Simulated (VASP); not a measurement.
# AcB (Fm-3m) in VASP: notebook

Aim: see how the results for AcB move with the level of theory and the settings. Levels: PBE, r2SCAN. Tasks: single point.

All numbers are computed with VASP 6.6.1; they aren't measurements. Logs are shortened: lines on timing, memory, paths and dates and some standing lists are left out, and cuts for length are marked.

**1. The cell of the first run**

The structure is cubic, space group Fm-3m (No. 225). Conventional cell: a = 5.940 Å, b = 5.940 Å, c = 5.940 Å, α = 90.00°, β = 90.00°, γ = 90.00°. Within 3.9 Å of Ac (site symmetry m-3m) lie 6 B at 2.97 Å. B (site symmetry m-3m) has 6 Ac at 2.97 Å within 3.9 Å.

**2. Single point, PBE**

File INCAR:

```
SYSTEM = AcB
PREC = Accurate
ENCUT = 520
EDIFF = 1E-6
ISMEAR = 0
SIGMA = 0.05
LREAL = .False.
LASPH = .True.
NELM = 100
ALGO = Normal
ISIF = 2
LWAVE = .False.
LCHARG = .True.
GGA = PE
LELF = .True.
LVHAR = .True.
NBANDS = 14
```

File KPOINTS:

```
regular mesh
0
Gamma
  6 6 6
  0 0 0
```

File POSCAR:

```
AcB
1.0
    0.0000000000      2.9701767288      2.9701767288
    2.9701767288      0.0000000000      2.9701767288
    2.9701767288      2.9701767288      0.0000000000
Ac B
1 1
Direct
    0.5000000000      0.5000000000      0.5000000000
    0.0000000000      0.0000000000      0.0000000000
```

Potentials or basis: VASP PAW PBE potentials, release 64 (Ac, B).

On the command line:

```
> cat potpaw_PBE.64/Ac/POTCAR potpaw_PBE.64/B/POTCAR > POTCAR
> mpirun -np 1 vasp_std > vasp.out
```

OUTCAR:

```text
SYSTEM = AcB
   PREC = Accurate
   ENCUT = 520
   EDIFF = 1E-6
   ISMEAR = 0
   LREAL = .False.
   LASPH = .True.
   NELM = 100
   ISIF = 2
   GGA = PE

 ion  position               nearest neighbor table
   1  0.500  0.500  0.500-
   2  0.000  0.000  0.000-

  LATTYP: Found a face centered cubic cell.
 ALAT       =     5.9403534576

  Lattice vectors:

 A1 = (   0.0000000000,   2.9701767288,   2.9701767288)
 A2 = (   2.9701767288,   0.0000000000,   2.9701767288)
 A3 = (   2.9701767288,   2.9701767288,   0.0000000000)

Analysis of symmetry for initial positions (statically):
=====================================================================
 Subroutine PRICEL returns:
 Original cell was already a primitive cell.

 Routine SETGRP: Setting up the symmetry group for a
 face centered cubic supercell.

 Subroutine GETGRP returns: Found 48 space group operations
 (whereof 48 operations were pure point group operations)
 out of a pool of 48 trial point group operations.

The static configuration has the point symmetry O_h .

Analysis of symmetry for dynamics (positions and initial velocities):
=====================================================================
 Subroutine PRICEL returns:
 Original cell was already a primitive cell.

 Routine SETGRP: Setting up the symmetry group for a
 face centered cubic supercell.

 Subroutine GETGRP returns: Found 48 space group operations
 (whereof 48 operations were pure point group operations)
 out of a pool of 48 trial point group operations.

The dynamic configuration has the point symmetry O_h .

 Subroutine INISYM returns: Found 48 space group operations
 (whereof 48 operations are pure point group operations),
 and found     1 'primitive' translations

----------------------------------------------------------------------------------------

                                     Primitive cell

  volume of cell :      52.4055

  direct lattice vectors                    reciprocal lattice vectors
     0.000000000  2.970176729  2.970176729    -0.168340151  0.168340151  0.168340151
     2.970176729  0.000000000  2.970176729     0.168340151 -0.168340151  0.168340151
     2.970176729  2.970176729  0.000000000     0.168340151  0.168340151 -0.168340151

  length of vectors
     4.200464213  4.200464213  4.200464213     0.291573695  0.291573695  0.291573695

  position of ions in fractional coordinates (direct lattice)
     0.500000000  0.500000000  0.500000000
     0.000000000  0.000000000  0.000000000

  ion indices of the primitive-cell ions
   primitive index   ion index
                 1           1
                 2           2

----------------------------------------------------------------------------------------

 KPOINTS: regular mesh

Automatic generation of k-mesh.
 Grid dimensions read from file:
 generate k-points for:    6    6    6

 Generating k-lattice:

  Cartesian coordinates                     Fractional coordinates (reciprocal lattice)
    -0.028056692  0.028056692  0.028056692     0.166666667  0.000000000  0.000000000
     0.028056692 -0.028056692  0.028056692     0.000000000  0.166666667  0.000000000
     0.028056692  0.028056692 -0.028056692     0.000000000  0.000000000  0.166666667

  Length of vectors
     0.048595616  0.048595616  0.048595616

  Shift w.r.t. Gamma in fractional coordinates (k-lattice)
     0.000000000  0.000000000  0.000000000

 Subroutine IBZKPT returns following result:
 ===========================================

 Found     16 irreducible k-points:

 Following reciprocal coordinates:
            Coordinates               Weight
  0.000000  0.000000  0.000000      1.000000
  0.166667  0.000000  0.000000      8.000000
  0.333333  0.000000  0.000000      8.000000
  0.500000  0.000000  0.000000      4.000000
  0.166667  0.166667  0.000000      6.000000
  0.333333  0.166667  0.000000     24.000000
[... 8 lines left out ...]
 -0.333333  0.333333  0.166667     24.000000
 -0.333333  0.500000  0.166667     12.000000
   k-points           NKPTS =     16   k-points in BZ     NKDIM =     16   number of bands    NBANDS=     14
   number of dos      NEDOS =    301   number of ions     NIONS =      2
   total plane-waves  NPLWV =  32768
   dimension x,y,z NGX =    32 NGY =   32 NGZ =   32
   dimension x,y,z NGXF=    64 NGYF=   64 NGZF=   64
   ions per type =               1   1
   NGX,Y,Z   is equivalent  to a cutoff of  12.66, 12.66, 12.66 a.u.
   NGXF,Y,Z  is equivalent  to a cutoff of  25.33, 25.33, 25.33 a.u.
 SYSTEM =  AcB
   PREC   = accura    normal or accurate (medium, high low for compatibility)
   ISTART =      0    job   : 0-new  1-cont  2-samecut
   ICHARG =      2    charge: 1-file 2-atom 10-const
   ISPIN  =      1    spin polarized calculation?
   LNONCOLLINEAR =      F non collinear calculations
   LSORBIT =      F    spin-orbit coupling
   LASPH  =      T    aspherical Exc in radial PAW
   ENCUT  =  520.0 eV  38.22 Ry    6.18 a.u.   7.81  7.81  7.81*2*pi/ulx,y,z
   NELM   =    100;   NELMIN=  2; NELMDL= -5     # of ELM steps
   EDIFF  = 0.1E-05   stopping-criterion for ELM
   LREAL  =      F    real-space projection
   EDIFFG = 0.1E-04   stopping-criterion for IOM
   NSW    =      0    number of steps for IOM
   IBRION =     -1    ionic relax: 0-MD 1-quasi-New 2-CG
   NFREE  =      0    steps in history (QN), initial steepest desc. (CG)
   ISIF   =      2    stress and relaxation
   ISYM   =      2    0-nonsym 1-usesym 2-fastsym
   POTIM  = 0.5000    time-step for ionic-motion
   TEBEG  =    0.0;   TEEND  =   0.0 temperature during run
   PSTRESS=    0.0 pullay stress
   NELECT =      14.0000    total number of electrons
   NUPDOWN=      -1.0000    fix difference up-down
   EMIN   =  10.00;   EMAX   =-10.00  energy-range for DOS
[... 5 lines left out ...]
     AMIX     =   0.40;   BMIX     =  1.00
     AMIX_MAG =   1.60;   BMIX_MAG =  1.00
  volume/ion in A,a.u.               =      26.20       176.82
  Fermi-wavevector in a.u.,A,eV,Ry     =   1.054367  1.992465 15.125463  1.111690
  Thomas-Fermi vector in A             =   2.189525
   LORBIT       =      0    0 simple, 1 ext, 2 COOP (PROOUT), +10 PAW based schemes
   GGA     = PE    functional components
   LHFCALC =     F    Hartree Fock is set to
   AEXX    =    0.0000 exact exchange contribution
   IVDW    =     0    specifies the selected vdW correction
   LEPSILON=     F    determine dielectric tensor
   LRPA    =     F    only Hartree local field effects (RPA)
 non-spin polarized calculation
 Gauss-broadening in eV      SIGMA  =   0.05
  energy-cutoff  :      520.00
  volume of cell :       52.41
 maximum number of plane-waves:      1420
   NGX = 15   NGY = 15   NGZ = 15

 number of electron      13.9999999 magnetization

 Free energy of the ion-electron system (eV)
  ---------------------------------------------------
  ext. energy  EPLUGINS =         0.00000000
  ---------------------------------------------------
  free energy    TOTEN  =        -9.40254268 eV

  energy without entropy =       -9.39204881  energy(sigma->0) =       -9.39729574

 E-fermi :   5.2226     XC(G=0):  -9.7713

 val. band max:        5.2078524176   @ k =  -0.3333   0.3333   0.1667
 cond. band min:       5.2411497270   @ k =   0.5000   0.3333   0.1667
 fundamental gap:      0.0332973094
 Fermi energy:         5.2226364631

 k-point     1 :       0.0000    0.0000    0.0000
  band No.  band energies     occupation
      1     -29.1189      2.00000
      2      -8.5456      2.00000
      3      -8.5456      2.00000
      4      -8.5456      2.00000
      5      -1.4439      2.00000
      6       6.3723      0.00000
      7       6.3723      0.00000
      8       6.3723      0.00000
      9       7.4676      0.00000
     10       7.4676      0.00000
     11       7.4676      0.00000
     12       9.2403      0.00000
     13       9.2403      0.00000
     14       9.2890      0.00000

 k-point     2 :       0.1667    0.0000    0.0000
  band No.  band energies     occupation
      1     -29.1061      2.00000
      2      -8.8450      2.00000
      3      -8.5696      2.00000
      4      -8.5696      2.00000
      5      -0.8668      2.00000
      6       5.1558      1.94124
      7       5.6374      0.00000
      8       5.6374      0.00000
      9       7.5000      0.00000
     10       7.9573      0.00000
     11       7.9573      0.00000
     12      10.2184      0.00000
     13      10.2184      0.00000
     14      10.3132      0.00000

 k-point     3 :       0.3333    0.0000    0.0000
  band No.  band energies     occupation
      1     -29.0803      2.00000
      2      -9.3602      2.00000
      3      -8.6168      2.00000
      4      -8.6168      2.00000
      5       0.3720      2.00000
      6       3.5237      2.00000
      7       4.7814      2.00000
      8       4.7814      2.00000
      9       8.0435      0.00000
     10       9.1262      0.00000
     11       9.1262      0.00000
     12      11.4192      0.00000
     13      11.4192      0.00000
     14      11.5371      0.00000
[... 188 lines left out ...]
 k-point    15 :      -0.3333    0.3333    0.1667
  band No.  band energies     occupation
      1     -29.0546      2.00000
      2      -9.3302      2.00000
      3      -9.0464      2.00000
      4      -8.8064      2.00000
      5       0.3409      2.00000
      6       3.8658      2.00000
      7       5.2079      1.32417
      8       5.2913      0.05217
      9       8.3578      0.00000
     10       8.4613      0.00000
     11      10.7789      0.00000
     12      10.9079      0.00000
     13      11.5697      0.00000
     14      11.5933      0.00000

 k-point    16 :      -0.3333    0.5000    0.1667
  band No.  band energies     occupation
      1     -29.0503      2.00000
      2      -9.3015      2.00000
      3      -9.0347      2.00000
      4      -8.9249      2.00000
      5      -0.1004      2.00000
      6       4.8457      2.00000
      7       5.1963      1.54311
      8       5.6550      0.00000
      9       7.3648      0.00000
     10       9.4443      0.00000
     11      11.0321      0.00000
     12      11.2727      0.00000
     13      11.2896      0.00000
     14      11.3953      0.00000

------------------------ aborting loop because EDIFF is reached ----------------------------------------

  FORCE on cell =-STRESS in cart. coord.  units (eV):
  Direction    XX          YY          ZZ          XY          YZ          ZX
  --------------------------------------------------------------------------------------
  -------------------------------------------------------------------------------------
  Total       -0.5835317     -0.5835317     -0.5835317      0.0000000      0.0000000      0.0000000
  in kB      -17.8401362    -17.8401362    -17.8401362      0.0000000      0.0000000      0.0000000
  external PRESSURE =     -17.8401362 kB  Pullay stress =       0.0000000 kB

 VOLUME and BASIS-vectors are now :
 -----------------------------------------------------------------------------
  energy-cutoff  :      520.00
  volume of cell :       52.41
      direct lattice vectors                 reciprocal lattice vectors
     0.000000000  2.970176729  2.970176729    -0.168340151  0.168340151  0.168340151
     2.970176729  0.000000000  2.970176729     0.168340151 -0.168340151  0.168340151
     2.970176729  2.970176729  0.000000000     0.168340151  0.168340151 -0.168340151

 POSITION                                       TOTAL-FORCE (eV/Angst)
 -----------------------------------------------------------------------------------
      2.97018      2.97018      2.97018        -0.000000     -0.000000      0.000000
      0.00000      0.00000      0.00000         0.000000      0.000000     -0.000000
 -----------------------------------------------------------------------------------
    total drift:                                0.000000     -0.000000      0.000000

  FREE ENERGIE OF THE ION-ELECTRON SYSTEM (eV)
  ---------------------------------------------------
  free  energy   TOTEN  =        -9.4025426813 eV

  energy  without entropy=       -9.3920488078  energy(sigma->0) =       -9.39729574
```

Wall time 26 s (1 thread of AMD EPYC 7R43 (Zen 3), shared host); peak memory 0.15 GiB.

Results:

- Free energy: -9.4025 eV
- Pressure: -1.8 GPa
- Band gap on the k mesh: zero (bands 7 and 8 overlap by 1.91 eV)

Caveat: spin-orbit coupling is left out, which moves the levels of the heavy elements.

**3. Single point, r2SCAN**

This run uses another cell than the first one, of 25.87 Å³/atom.

File POSCAR:

```
AcB
1.0
    0.0000000000      2.9573705359      2.9573705359
    2.9573705359      0.0000000000      2.9573705359
    2.9573705359      2.9573705359      0.0000000000
Ac B
1 1
Direct
    0.5000000000      0.5000000000      0.5000000000
    0.0000000000      0.0000000000      0.0000000000
```

File INCAR.step1:

```
PREC = Accurate ; ENCUT = 520
ISMEAR = 0 ; SIGMA = 0.05
LREAL = F ; LASPH = T
NELM = 100 ; NBANDS = 14
GGA = PE ; ALGO = Normal
EDIFF = 1E-4 ; LWAVE = T
LCHARG = F
```

File INCAR.step2:

```
PREC = Accurate ; ENCUT = 520
EDIFF = 1E-7 ; ISMEAR = 0
SIGMA = 0.05 ; LREAL = F
LASPH = T ; NELM = 100
ALGO = Normal ; ISIF = 2
LWAVE = F ; LCHARG = F
METAGGA = R2SCAN ; LMIXTAU = T
NBANDS = 14 ; ISTART = 1
```

File KPOINTS:

```
regular mesh
0
Gamma
  10 10 10
```

Potentials or basis: VASP PAW PBE potentials, release 64 (Ac, B).

On the command line:

```
> cat potpaw_PBE.64/Ac/POTCAR potpaw_PBE.64/B/POTCAR > POTCAR
> cp INCAR.step1 INCAR
> mpirun -np 1 vasp_std > vasp.out
> cp INCAR.step2 INCAR
> mpirun -np 1 vasp_std > vasp.out
```

Wall time 5.2 min (1 thread of AMD EPYC 7R43 (Zen 3), shared host); peak memory 0.18 GiB.

Results (log left out):

* Free energy: -74.7341 eV
* Pressure: 0.0 GPa
* Band gap on the k mesh: zero (bands 7 and 8 overlap by 2.03 eV)

Levels at points of the mesh, in eV from the Fermi level:
| k point | band 5 | band 6 | band 7 | band 8 | band 9 | band 10 |
| --- | --- | --- | --- | --- | --- | --- |
| (0.00, 0.00, 0.00) | -7.21 | 1.07 | 1.07 | 1.07 | 2.41 | 2.41 |
| (0.50, 0.00, 0.00) | -4.38 | -2.85 | -0.97 | -0.97 | 4.10 | 5.52 |
| (0.50, 0.50, 0.00) | -6.46 | -0.06 | 0.76 | 1.16 | 1.16 | 5.98 |

Caveat: the PAW data sets were made with another functional, which shifts forces and pressure a little; spin-orbit coupling is left out, which moves the levels of the heavy elements.

**4. Single point, PBE (25.35 Å³/atom)**

This run uses another cell than the first one, of 25.35 Å³/atom.

File INCAR:

```
  ALGO = Normal
  EDIFF = 1E-7
  ENCUT = 520
  GGA = PE
  ISIF = 2
  ISMEAR = 0
  LASPH = T
  LCHARG = F
  LREAL = F
  LWAVE = F
  NBANDS = 14
  NELM = 100
  PREC = Accurate
  SIGMA = 0.05
```

File KPOINTS:

```
k-points
0
Gamma
  6 6 6
```

File POSCAR:

```
AcB
1.0
    0.0000000000      2.9376781601      2.9376781601
    2.9376781601      0.0000000000      2.9376781601
    2.9376781601      2.9376781601      0.0000000000
Ac B
1 1
Direct
    0.5000000000      0.5000000000      0.5000000000
    0.0000000000      0.0000000000      0.0000000000
```

On the command line:

```
> cat potpaw_PBE.64/Ac/POTCAR potpaw_PBE.64/B/POTCAR > POTCAR
> mpirun -np 1 vasp_std > vasp.out
```

Run time: 29 s. Hardware: 1 thread of AMD EPYC 7R43 (Zen 3), shared host; peak memory 0.14 GiB.

Results (log left out):

```
Free energy            : -9.4123 eV
Pressure               : 0.0 GPa
Band gap on the k mesh : zero (bands 7 and 8 overlap by 1.95 eV)
```

Levels at points of the mesh, in eV from the Fermi level:
| k point | band 5 | band 6 | band 7 | band 8 | band 9 | band 10 |
| --- | --- | --- | --- | --- | --- | --- |
| (0.00, 0.00, 0.00) | -6.74 | 1.13 | 1.13 | 1.13 | 2.26 | 2.26 |
| (0.50, 0.00, 0.00) | -3.83 | -2.78 | -0.82 | -0.82 | 3.85 | 5.23 |
| (0.50, 0.50, 0.00) | -5.90 | -0.21 | 0.87 | 1.24 | 1.24 | 5.72 |

Caveat: spin-orbit coupling is left out, which moves the levels of the heavy elements.

**5. The runs side by side**

```csv
level,cell,k mesh,gap on the mesh (eV),pressure (GPa)
PBE,"a = 4.200 Å, angles 60.0°, 2 atoms",6 × 6 × 6,none,-1.8
r2SCAN,"a = 4.182 Å, angles 60.0°, 2 atoms",10 × 10 × 10,none,0.0
PBE,"a = 4.155 Å, angles 60.0°, 2 atoms",6 × 6 × 6,none,0.0
```

Alike in all rows: task single point; potentials or basis VASP PAW PBE potentials, release 64 (Ac, B); no spin polarisation; cutoff (eV) 520; smearing gaussian 0.05 eV.

Caveats: spin-orbit coupling is left out, which moves the levels of the heavy elements; the PAW data sets were made with another functional, which shifts forces and pressure a little (at least some runs).

Absolute energies hang on the potentials; compare differences alone.

The gap in the log of VASP goes by the Fermi energy; the results here count the filled bands.